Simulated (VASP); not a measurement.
# GaN (P1) in VASP: single point with LDA

Aim: the single point of GaN with LDA.

Program: VASP 6.6.1. These are calculated values, not measurements. Logs are shortened: lines on timing, memory, paths and dates and some standing lists are left out, and cuts for length are marked.

## 1. The cell of the first run

The typed cell holds 16 atoms: a = 5.913 Å, b = 5.913 Å, c = 5.913 Å, α = 60.00°, β = 60.00°, γ = 60.00°.

## 2. Single point, LDA (atom 5 moved 0.75 Å)

INCAR reads:

```
SYSTEM = GaN
PREC = Accurate
ENCUT = 520
EDIFF = 1E-6
ISMEAR = 0
SIGMA = 0.05
LREAL = Auto
LASPH = .True.
NELM = 100
ALGO = Normal
ISIF = 2
LWAVE = .False.
LCHARG = .False.
NBANDS = 86
```

KPOINTS reads:

```
Automatic mesh
0
Gamma
  6 6 6
  0 0 0
```

POSCAR reads:

```
GaN
1.0
    0.0000000000      4.1810040568     -4.1810040568
   -4.1810040568      0.0000000000     -4.1810040568
   -4.1810040568      4.1810040568      0.0000000000
Ga N
8 8
Direct
    0.5028362129      0.4903863104      0.0023253118
    0.0028362129      0.4903863104      0.0023253118
    0.5028362129     -0.0096136896      0.0023253118
    0.0028362129     -0.0096136896      0.0023253118
    0.4574568058      0.6442053441      0.4651203226
    0.0028362129      0.4903863104      0.5023253118
    0.5028362129     -0.0096136896      0.5023253118
    0.0028362129     -0.0096136896      0.5023253118
    0.7528362129      0.7403863104      0.2523253118
    0.2528362129      0.7403863104      0.2523253118
    0.7528362129      0.2403863104      0.2523253118
    0.2528362129      0.2403863104      0.2523253118
    0.7528362129      0.7403863104      0.7523253118
    0.2528362129      0.7403863104      0.7523253118
    0.7528362129      0.2403863104      0.7523253118
    0.2528362129      0.2403863104      0.7523253118
```

Potentials or basis: VASP PAW LDA potentials, release 64 (Ga_d, N).

The run is started by

```bash
cat potpaw_LDA.64/Ga_d/POTCAR potpaw_LDA.64/N/POTCAR > POTCAR
mpirun -np 1 vasp_std > vasp.out
```

OUTCAR:

```text
SYSTEM = GaN
   PREC = Accurate
   ENCUT = 520
   EDIFF = 1E-6
   ISMEAR = 0
   LREAL = Auto
   LASPH = .True.
   NELM = 100
   ISIF = 2

 ion  position               nearest neighbor table
   1  0.503  0.490  0.002-  10 2.09  11 2.09  12 2.09  13 2.09  14 2.09  15 2.09
   2  0.003  0.490  0.002-   9 2.09  11 2.09  12 2.09  13 2.09  14 2.09  16 2.09
   3  0.503  0.990  0.002-   9 2.09  10 2.09  12 2.09  13 2.09  15 2.09  16 2.09   5 2.44
   4  0.003  0.990  0.002-   9 2.09  10 2.09  11 2.09  14 2.09  15 2.09  16 2.09
   5  0.457  0.644  0.465-  14 1.70   9 1.74  10 1.87   7 2.32   8 2.41   3 2.44
   6  0.003  0.490  0.502-   9 2.09  10 2.09  12 2.09  13 2.09  15 2.09  16 2.09
   7  0.503  0.990  0.502-   9 2.09  11 2.09  12 2.09  13 2.09  14 2.09  16 2.09   5 2.32
   8  0.003  0.990  0.502-  10 2.09  11 2.09  12 2.09  13 2.09  14 2.09  15 2.09   5 2.41
   9  0.753  0.740  0.252-   5 1.74   3 2.09   4 2.09   2 2.09   6 2.09   7 2.09
  10  0.253  0.740  0.252-   5 1.87   3 2.09   4 2.09   1 2.09   6 2.09   8 2.09
  11  0.753  0.240  0.252-   1 2.09   2 2.09   4 2.09   7 2.09   8 2.09
  12  0.253  0.240  0.252-   1 2.09   2 2.09   3 2.09   6 2.09   7 2.09   8 2.09
  13  0.753  0.740  0.752-   1 2.09   2 2.09   3 2.09   6 2.09   7 2.09   8 2.09
  14  0.253  0.740  0.752-   5 1.70   2 2.09   4 2.09   1 2.09   7 2.09   8 2.09
  15  0.753  0.240  0.752-   1 2.09   3 2.09   4 2.09   6 2.09   8 2.09
  16  0.253  0.240  0.752-   2 2.09   3 2.09   4 2.09   6 2.09   7 2.09

  LATTYP: Found a face centered cubic cell.
 ALAT       =     8.3620081136

  Lattice vectors:

 A1 = (   0.0000000000,   4.1810040568,  -4.1810040568)
 A2 = (  -4.1810040568,   0.0000000000,  -4.1810040568)
 A3 = (  -4.1810040568,   4.1810040568,   0.0000000000)

Analysis of symmetry for initial positions (statically):
=====================================================================
 Subroutine PRICEL returns:
 Original cell was already a primitive cell.

 Routine SETGRP: Setting up the symmetry group for a
 face centered cubic supercell.

 Subroutine GETGRP returns: Found  1 space group operations
 (whereof  1 operations were pure point group operations)
 out of a pool of 48 trial point group operations.

The static configuration has the point symmetry C_1 .

Analysis of symmetry for dynamics (positions and initial velocities):
=====================================================================
 Subroutine PRICEL returns:
 Original cell was already a primitive cell.

 Routine SETGRP: Setting up the symmetry group for a
 face centered cubic supercell.

 Subroutine GETGRP returns: Found  1 space group operations
 (whereof  1 operations were pure point group operations)
 out of a pool of 48 trial point group operations.

The dynamic configuration has the point symmetry C_1 .

 Subroutine INISYM returns: Found  1 space group operations
 (whereof  1 operations are pure point group operations),
 and found     1 'primitive' translations

----------------------------------------------------------------------------------------

                                     Primitive cell

  volume of cell :     146.1745

  direct lattice vectors                    reciprocal lattice vectors
     0.000000000  4.181004057 -4.181004057     0.119588499  0.119588499 -0.119588499
    -4.181004057  0.000000000 -4.181004057    -0.119588499 -0.119588499 -0.119588499
    -4.181004057  4.181004057  0.000000000    -0.119588499  0.119588499  0.119588499

  length of vectors
     5.912832641  5.912832641  5.912832641     0.207133356  0.207133356  0.207133356

  position of ions in fractional coordinates (direct lattice)
     0.502836213  0.490386310  0.002325312
     0.002836213  0.490386310  0.002325312
     0.502836213  0.990386310  0.002325312
     0.002836213  0.990386310  0.002325312
     0.457456806  0.644205344  0.465120323
     0.002836213  0.490386310  0.502325312
[... 8 lines left out ...]
     0.752836213  0.240386310  0.752325312
     0.252836213  0.240386310  0.752325312

  ion indices of the primitive-cell ions
   primitive index   ion index
                 1           1
                 2           2
                 3           3
                 4           4
                 5           5
                 6           6
[... 8 lines left out ...]
                15          15
                16          16

----------------------------------------------------------------------------------------

 KPOINTS: Automatic mesh

Automatic generation of k-mesh.
 Grid dimensions read from file:
 generate k-points for:    6    6    6

 Generating k-lattice:

  Cartesian coordinates                     Fractional coordinates (reciprocal lattice)
     0.019931417  0.019931417 -0.019931417     0.166666667  0.000000000  0.000000000
    -0.019931417 -0.019931417 -0.019931417     0.000000000  0.166666667  0.000000000
    -0.019931417  0.019931417  0.019931417     0.000000000  0.000000000  0.166666667

  Length of vectors
     0.034522226  0.034522226  0.034522226

  Shift w.r.t. Gamma in fractional coordinates (k-lattice)
     0.000000000  0.000000000  0.000000000

 Subroutine IBZKPT returns following result:
 ===========================================

 Found    112 irreducible k-points:

 Following reciprocal coordinates:
            Coordinates               Weight
  0.000000  0.000000  0.000000      1.000000
  0.166667  0.000000  0.000000      2.000000
  0.000000  0.166667  0.000000      2.000000
  0.000000  0.000000  0.166667      2.000000
  0.166667  0.166667  0.166667      2.000000
  0.333333  0.000000  0.000000      2.000000
[... 16 lines left out ...]
  0.166667 -0.166667 -0.166667      2.000000
  0.333333  0.333333  0.166667      2.000000
 [... further k-points ...]
   k-points           NKPTS =    112   k-points in BZ     NKDIM =    112   number of bands    NBANDS=     86
   number of dos      NEDOS =    301   number of ions     NIONS =     16
   total plane-waves  NPLWV = 110592
   dimension x,y,z NGX =    48 NGY =   48 NGZ =   48
   dimension x,y,z NGXF=    96 NGYF=   96 NGZF=   96
   ions per type =               8   8
   NGX,Y,Z   is equivalent  to a cutoff of  13.50, 13.50, 13.50 a.u.
   NGXF,Y,Z  is equivalent  to a cutoff of  26.99, 26.99, 26.99 a.u.
 SYSTEM =  GaN
   PREC   = accura    normal or accurate (medium, high low for compatibility)
   ISTART =      0    job   : 0-new  1-cont  2-samecut
   ICHARG =      2    charge: 1-file 2-atom 10-const
   ISPIN  =      1    spin polarized calculation?
   LNONCOLLINEAR =      F non collinear calculations
   LSORBIT =      F    spin-orbit coupling
   LASPH  =      T    aspherical Exc in radial PAW
   ENCUT  =  520.0 eV  38.22 Ry    6.18 a.u.  10.99 10.99 10.99*2*pi/ulx,y,z
   NELM   =    100;   NELMIN=  2; NELMDL= -5     # of ELM steps
   EDIFF  = 0.1E-05   stopping-criterion for ELM
   LREAL  =      T    real-space projection
   EDIFFG = 0.1E-04   stopping-criterion for IOM
   NSW    =      0    number of steps for IOM
[... 5 lines left out ...]
   TEBEG  =    0.0;   TEEND  =   0.0 temperature during run
   PSTRESS=    0.0 pullay stress
   NELECT =     144.0000    total number of electrons
   NUPDOWN=      -1.0000    fix difference up-down
   EMIN   =  10.00;   EMAX   =-10.00  energy-range for DOS
   EFERMI =   0.00;   METHOD = LEGACY
   ISMEAR =     0;   SIGMA  =   0.05  broadening in eV -4-tet -1-fermi 0-gaus
   EFERMI_NEDOS =   21; number of points for ismear=-14 and -15
   IALGO  =     38    algorithm
   IMIX   =      4    mixing-type and parameters
     AMIX     =   0.40;   BMIX     =  1.00
     AMIX_MAG =   1.60;   BMIX_MAG =  1.00
  volume/ion in A,a.u.               =       9.14        61.65
  Fermi-wavevector in a.u.,A,eV,Ry     =   1.628940  3.078250 36.102316  2.653445
  Thomas-Fermi vector in A             =   2.721488
   LORBIT       =      0    0 simple, 1 ext, 2 COOP (PROOUT), +10 PAW based schemes
   GGA     = CA    functional components
   LHFCALC =     F    Hartree Fock is set to
   AEXX    =    0.0000 exact exchange contribution
   IVDW    =     0    specifies the selected vdW correction
   LEPSILON=     F    determine dielectric tensor
   LRPA    =     F    only Hartree local field effects (RPA)
 non-spin polarized calculation
 Gauss-broadening in eV      SIGMA  =   0.05
  energy-cutoff  :      520.00
  volume of cell :      146.17
 maximum number of plane-waves:      3954
 NGX is ok and might be reduce to    48
   NGX = 21   NGY = 21   NGZ = 21

 number of electron     144.0000014 magnetization

 Free energy of the ion-electron system (eV)
  ---------------------------------------------------
  ext. energy  EPLUGINS =         0.00000000
  ---------------------------------------------------
  free energy    TOTEN  =      -100.99620897 eV

  energy without entropy =     -100.99573779  energy(sigma->0) =     -100.99597338

 E-fermi :   8.6699     XC(G=0): -13.6346

 val. band max:        8.6627847125   @ k =   0.0000   0.0000   0.0000
 cond. band min:       8.7305567542   @ k =   0.0000   0.0000   0.0000
 fundamental gap:      0.0677720418
 Fermi energy:         8.6699042621

 k-point     1 :       0.0000    0.0000    0.0000
  band No.  band energies     occupation
      1     -10.0989      2.00000
      2      -8.9268      2.00000
      3      -8.5383      2.00000
      4      -8.0450      2.00000
      5      -7.2107      2.00000
      6      -7.1285      2.00000
[... 76 lines left out ...]
     83      15.7554      0.00000
     84      16.8096      0.00000

 k-point     2 :       0.1667    0.0000    0.0000
  band No.  band energies     occupation
      1      -9.9931      2.00000
      2      -8.9412      2.00000
      3      -8.5270      2.00000
      4      -8.0131      2.00000
      5      -7.2175      2.00000
      6      -7.1320      2.00000
[... 1903 lines left out ...]
     83      15.2465      0.00000
     84      16.3533      0.00000

 k-point    24 :       0.3333    0.3333    0.1667
  band No.  band energies     occupation
      1      -9.7802      2.00000
      2      -8.9344      2.00000
      3      -8.5176      2.00000
      4      -7.9496      2.00000
      5      -7.2273      2.00000
      6      -7.1905      2.00000
[... 76 lines left out ...]
     83      15.1964      0.00000
     84      16.3876      0.00000

 [... further k-points ...]

 [bands above 84 left out]

------------------------ aborting loop because EDIFF is reached ----------------------------------------

  FORCE on cell =-STRESS in cart. coord.  units (eV):
  Direction    XX          YY          ZZ          XY          YZ          ZX
  --------------------------------------------------------------------------------------
  -------------------------------------------------------------------------------------
  Total       13.4258089      7.9821858     11.8206592     -1.2732439     -0.9201450     -2.2609010
  in kB      147.1564425     87.4904507    129.5628569    -13.9556619    -10.0854459    -24.7810883
  external PRESSURE =     121.4032500 kB  Pullay stress =       0.0000000 kB

 VOLUME and BASIS-vectors are now :
 -----------------------------------------------------------------------------
  energy-cutoff  :      520.00
  volume of cell :      146.17
      direct lattice vectors                 reciprocal lattice vectors
     0.000000000  4.181004057 -4.181004057     0.119588499  0.119588499 -0.119588499
    -4.181004057  0.000000000 -4.181004057    -0.119588499 -0.119588499 -0.119588499
    -4.181004057  4.181004057  0.000000000    -0.119588499  0.119588499  0.119588499

 POSITION                                       TOTAL-FORCE (eV/Angst)
 -----------------------------------------------------------------------------------
     -2.06003      2.11208     -4.15267         0.839089      1.634534      0.057131
     -2.06003      0.02158     -2.06217         1.291629      0.006362      1.481673
     -4.15053      2.11208     -6.24317         0.667372     -3.086694     -2.691489
     -4.15053      0.02158     -4.15267        -1.594750     -1.176813     -1.498853
     -4.63810      3.85730     -4.60605         7.477958      2.460060      5.777836
     -4.15053      2.11208     -2.06217         0.068818      1.485046      0.882721
[... 8 lines left out ...]
     -4.15053      6.29309     -4.15267        -0.043117      0.619078     -0.040554
     -4.15053      4.20258     -2.06217        -0.005426     -0.006068      0.855777
 -----------------------------------------------------------------------------------
    total drift:                               -0.000118      0.000089     -0.004757

  FREE ENERGIE OF THE ION-ELECTRON SYSTEM (eV)
  ---------------------------------------------------
  free  energy   TOTEN  =      -100.9962089651 eV

  energy  without entropy=     -100.9957377880  energy(sigma->0) =     -100.99597338
```

Run time: 47 min. Hardware: 1 thread of Intel Xeon 6975P-C (Granite Rapids), shared host; peak memory 0.85 GiB.

What came out:

```
Free energy   : -100.9962 eV
Pressure      : 12.1 GPa
Largest force : 9.765 eV/Å
```

Forces on the atoms (eV/Å):
```
Ga   0.839  1.635  0.057
Ga   1.292  0.006  1.482
Ga   0.667 -3.087 -2.691
Ga  -1.595 -1.177 -1.499
Ga   7.478  2.460  5.778
Ga   0.069  1.485  0.883
Ga  -3.787  0.672 -3.930
Ga  -2.827 -3.362  0.671
N    0.963  0.684 -3.221
N    0.241 -1.018  0.226
N    0.924  0.002  0.004
N    0.126  0.125  0.125
N    0.046  0.003  0.038
N   -4.388  0.959  1.261
N   -0.043  0.619 -0.041
N   -0.005 -0.006  0.856
```

Caveat: the cell differs from its parent crystal (atom 5 moved 0.75 Å); the cell stands under pressure; forces of over 1 eV/Å act on the atoms, so gaps and moduli don't describe the material at rest.
